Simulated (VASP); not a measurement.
Here is a VASP 6.6.1 calculation.

INCAR

```
PREC = Accurate
ENCUT = 1300
EDIFF = 1E-6
ISMEAR = 0
SIGMA = 0.05
LREAL = False
LASPH = True
NELM = 120
ALGO = Normal
ISIF = 2
LWAVE = False
LCHARG = False
NBANDS = 26
GGA_COMPAT = False
```

File KPOINTS:

```
regular mesh
0
Gamma
  8 8 8
```

File POSCAR:

```
C
1.0
   -2.3380863495      2.3380863495      2.4465542730
    2.3380863495     -2.3380863495      2.4465542730
    2.3380863495      2.3380863495     -2.4465542730
C
8
Direct
    0.3254710859      0.0000000000      0.0000000000
    0.6745289141      0.6745289141      0.6745289141
    0.0000000000      0.3254710859      0.0000000000
    0.0000000000      0.0000000000      0.3254710859
    0.0000000000      0.6745289141      0.0000000000
    0.3254710859      0.3254710859      0.3254710859
    0.6745289141      0.0000000000      0.0000000000
    0.0000000000      0.0000000000      0.6745289141
```

Potentials or basis: VASP PAW LDA potentials, release 64 (C_h).

Launch:

```bash
$ cat potpaw_LDA.64/C_h/POTCAR > POTCAR
$ mpirun -np 1 vasp_std > vasp.out
```

Q: What does it give for the band gap on the k mesh?

A: 2.32 eV (least direct gap 2.85 eV).

Q: What does it give for the pressure?

A: 18.6 GPa.

Stress tensor (GPa, compression positive):
```
28.28  0.00  0.00
 0.00 28.28  0.00
 0.00  0.00 -0.81
```

Caveat: the cell differs from its parent crystal (strain -0.030 along x and y, +0.015 along z); the stress differs along the axes, from -1 to 28 GPa; forces of over 1 eV/Å act on the atoms, so gaps and moduli don't describe the material at rest. A k mesh can miss the band edges.

Run time: the LDA single point behind this (8 atoms in its input) took 2.2 min on one MPI rank of Intel Xeon 6975P-C (Granite Rapids). The host was shared, so the time is rough.
